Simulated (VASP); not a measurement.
Wanted: the native input for a VASP 6.6.1 run.

```
Task                   : dielectric tensor
Functional             : PBE
Potentials or basis    : VASP PAW PBE potentials, release 64 (Na_pv, Cl)
Cutoff                 : 400 eV
k mesh                 : 6 × 6 × 6
Occupations            : gaussian, width 0.01 eV
Spin                   : no spin polarisation
Dipole correction      : no
Further INCAR settings : ALGO = Normal; EDIFF = 1e-08
```

The structure of NaCl lies in POSCAR:

```
NaCl
1.0
    0.0000000000      2.8027320724      2.8027320724
    2.8027320724      0.0000000000      2.8027320724
    2.8027320724      2.8027320724      0.0000000000
Na Cl
1 1
Direct
    0.0000000000      0.0000000000      0.0000000000
    0.5000000000      0.5000000000      0.5000000000
```

One way to write it, as run:

INCAR

```
SYSTEM = NaCl
  PREC = Accurate
  ENCUT = 400
  EDIFF = 1E-8
  ISMEAR = 0
  SIGMA = 0.01
  LREAL = .False.
  LASPH = .True.
  NELM = 120
  ALGO = Normal
  ISIF = 2
  LWAVE = .False.
  LCHARG = .False.
  GGA = PE
  LEPSILON = .True.
  GGA_COMPAT = .False.
```

KPOINTS

```
Automatic mesh
0
Gamma
  6 6 6
  0 0 0
```

Potentials or basis: VASP PAW PBE potentials, release 64 (Na_pv, Cl).

Run with:

```bash
$ cat potpaw_PBE.64/Na_pv/POTCAR potpaw_PBE.64/Cl/POTCAR > POTCAR
$ mpirun -np 1 vasp_std > vasp.out
```

It gave:

```json
{
  "Band gap on the k mesh": "5.18 eV",
  "Electronic dielectric tensor (diagonal)": "2.52",
  "Born charges (mean of the diagonal)": "Na +1.09; Cl -1.09 e"
}
```

Run time: 2.4 min on 1 thread of Intel(R) Xeon(R) Processor (Emerald Rapids), on a shared host, peak memory 0.17 GiB.
